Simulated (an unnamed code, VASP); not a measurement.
Two plane-wave programs on MgSe

Contents of POSCAR:

```
MgSe
1.0
    6.8913306000      0.0000000000      0.0000000000
    0.0000000000      4.4022418000      0.0000000000
    0.0000000000      0.0000000000      7.4273396000
Mg Se
4 4
Direct
    0.8448800000      0.7500000000      0.3987360000
    0.6551200000      0.2500000000      0.8987360000
    0.3448800000      0.7500000000      0.1012640000
    0.1551200000      0.2500000000      0.6012640000
    0.7724240000      0.2500000000      0.5708530000
    0.7275760000      0.7500000000      0.0708530000
    0.2724240000      0.2500000000      0.9291470000
    0.2275760000      0.7500000000      0.4291470000
```

INCAR.step1

```
SYSTEM = MgSe
  PREC = Accurate
  ENCUT = 660
  ISMEAR = 0
  SIGMA = 0.02
  LREAL = .False.
  LASPH = .True.
  NELM = 120
  NBANDS = 26
  GGA = PE
  ALGO = Normal
  EDIFF = 1E-5
  LWAVE = .True.
  LCHARG = .False.
  GGA_COMPAT = .False.
```

The input INCAR.step2:

```
SYSTEM = MgSe
  PREC = Accurate
  ENCUT = 660
  EDIFF = 1E-6
  ISMEAR = 0
  SIGMA = 0.02
  LREAL = .False.
  LASPH = .True.
  NELM = 120
  ALGO = Normal
  ISIF = 2
  LWAVE = .False.
  LCHARG = .False.
  METAGGA = R2SCAN
  LMIXTAU = .True.
  NBANDS = 26
  ISTART = 1
  GGA_COMPAT = .False.
```

KPOINTS

```
Automatic mesh
0
Gamma
  4 6 4
  0 0 0
```

Input for the unnamed code:

```yaml
crystal:
  lattice:
    - [6.8913306, 0.0, 0.0]
    - [0.0, 4.4022418, 0.0]
    - [0.0, 0.0, 7.4273396]
  atoms:
    - { symbol: Mg, position: [0.84488, 0.75, 0.398736] }
    - { symbol: Mg, position: [0.65512, 0.25, 0.898736] }
    - { symbol: Mg, position: [0.34488, 0.75, 0.101264] }
    - { symbol: Mg, position: [0.15512, 0.25, 0.601264] }
    - { symbol: Se, position: [0.772424, 0.25, 0.570853] }
    - { symbol: Se, position: [0.727576, 0.75, 0.070853] }
    - { symbol: Se, position: [0.272424, 0.25, 0.929147] }
    - { symbol: Se, position: [0.227576, 0.75, 0.429147] }
basis:
  ecutwfc: 500
kpoints:
  mp_grid: { grid: [4, 6, 4] }
  band_path: { path: [VBM, CBM], npoints: 2 }
hamiltonian:
  xc: r2scan
scf:
  occupations: { method: gaussian, width: 0.02 }
output:
  forces: false
  stress: false
  eigenvalues: true
checkpoint:
  read: start.run
  write: ck
  compress: false
  write_wavefunctions: false
  write_every: 100000
```

Alike in both runs: task single point; functional r2SCAN; k mesh 4 × 6 × 4; occupations gaussian, width 0.02 eV; no spin polarisation.

```csv
,VASP,unnamed code
version,VASP 6.6.1,unnamed code
potentials or method,"VASP PAW PBE potentials, release 64 (Mg, Se), cutoff 660 eV","scalar-relativistic, plane waves, PAW"
valence electrons in the cell,32,104
```

VASP gave:

| Property | Result |
| --- | --- |
| gap on the k mesh at the Fermi level (eV) | 3.01 |
| least direct gap on the mesh (eV) | 3.01 |

Which values does the unnamed code return?

gap on the k mesh at the Fermi level (eV): 3.03; least direct gap on the mesh (eV): 3.03.

VASP's potentials were made for PBE, not for r2SCAN. VASP's potentials hold 32 valence electrons a cell and the unnamed code's 104, so a difference there can come from the potentials and not from the codes.

How long it took:

- unnamed code: 38 s of wall time on 4 threads of an Arm Neoverse V2, started by `dft run input.yaml --threads 4 --pin off --max-ram 8192MiB --backend cpu --events-out ev --progress --plain --runs-dir out`.

Each time is that of a single run on a shared host, so it is rough. A time includes anything else that the run computed. The unnamed code was a development build.
